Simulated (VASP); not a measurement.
Input of a VASP 6.6.1 run:

The input INCAR:

```
ALGO = Normal
DIPOL = 0.5 0.5 0.302
EDIFF = 1E-6
ENCUT = 400
GGA = PE
GGA_COMPAT = F
IDIPOL = 3
ISIF = 2
ISMEAR = -1
LASPH = T
LCHARG = F
LDIPOL = T
LREAL = F
LWAVE = F
NBANDS = 19
NELM = 120
NELMDL = -8
PREC = Accurate
SIGMA = 0.02
```

Contents of KPOINTS:

```
k-points
0
Gamma
  2 2 1
```

File POSCAR:

```
CrSeS
1.0
    3.1546729291      0.0000000000      0.0000000000
   -1.5773364646      2.7320268972      0.0000000000
    0.0000000000      0.0000000000     29.8097977360
Cr S Se
1 1 1
Direct
    0.0000000000      0.0000000000      0.3046117830
    0.3333333333      0.6666666667      0.3508380494
    0.6666666667      0.3333333333      0.2502926433
```

Potentials or basis: VASP PAW PBE potentials, release 64 (Cr_pv, S, Se).

Command:

```console
$ cat potpaw_PBE.64/Cr_pv/POTCAR potpaw_PBE.64/S/POTCAR potpaw_PBE.64/Se/POTCAR > POTCAR
$ mpirun -np 1 vasp_std > vasp.out
```

(1) Predict the largest force.

(2) Estimate the band gap on the k mesh.

Results:

(1) 1.041 eV/Å.

(2) 0.41 eV (least direct gap 0.84 eV).

Caveat: the k points lie up to 1.15 Å⁻¹ apart, too coarse for converged energies, forces and pressures.

Cost: the PBE single point behind this (3 atoms in its input) took 16 s of wall time on one MPI rank of Intel Xeon 6975P-C (Granite Rapids). The host was shared with other jobs, which can slow a run.
